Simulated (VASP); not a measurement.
Write the native input for VASP 6.6.1 that does the following.

* Task: single point
* Functional: PBE
* Potentials or basis: VASP PAW PBE potentials, release 64 (Cs_sv, Ga_d, Cl)
* Cutoff: 520 eV
* k mesh: 3 × 3 × 1
* Occupations: gaussian, width 0.1 eV
* Spin: no spin polarisation
* Dipole correction: no
* Further INCAR settings: ALGO = Normal; EDIFF = 1e-06; NBANDS = 46

The structure of CsGaCl2 lies in POSCAR:

```
CsGaCl2
1.0
    5.0834619698      0.2260460834      0.2224406970
   -2.3258794385      4.3740675534     -0.9123875814
    0.8744742881     -3.2577217765     16.0011558633
Cs Ga Cl
2 2 4
Direct
   -0.0048235127     -0.0023067754      0.2501186164
    0.0068325807      0.0044746514      0.7500033563
   -0.3496992470     -0.2433946649      0.4877449718
    0.3442542435      0.2382688368      1.0118764420
    0.3796228535      0.8201858997      0.3762331978
    0.3994222683      0.8248041709      0.8744909548
    0.6103373381      0.1751959750      0.1242886232
    0.6140534756      0.1827719063      0.6252438377
```

One way to write it, as run:

INCAR

```
SYSTEM = CsGaCl2
ALGO = Normal ; EDIFF = 1E-6
ENCUT = 520 ; GGA = PE
ISIF = 2 ; ISMEAR = 0
LASPH = .True. ; LCHARG = .False.
LREAL = .False. ; LWAVE = .False.
NBANDS = 46 ; NELM = 80
PREC = Accurate ; SIGMA = 0.1
```

KPOINTS

```
k-points
0
Gamma
  3 3 1
  0 0 0
```

Potentials or basis: VASP PAW PBE potentials, release 64 (Cs_sv, Ga_d, Cl).

Run with:

```bash
$ cat potpaw_PBE.64/Cs_sv/POTCAR potpaw_PBE.64/Ga_d/POTCAR potpaw_PBE.64/Cl/POTCAR > POTCAR
$ mpirun -np 1 vasp_std > vasp.out
```

Results of the run:

```json
{
 "Pressure": "0.0 GPa",
 "Largest force": "0.026 eV/Å",
 "Band gap on the k mesh": "3.35 eV (least direct gap 3.48 eV)"
}
```

Caveat: the k points lie up to 0.50 Å⁻¹ apart; spin-orbit coupling is left out, which moves the levels of the heavy elements; an odd mesh through Γ misses points on the zone boundary, where band edges can lie.

Run time: 4.2 min on 1 thread of Intel Xeon 8259CL, with other jobs on the host, peak memory 0.51 GiB.
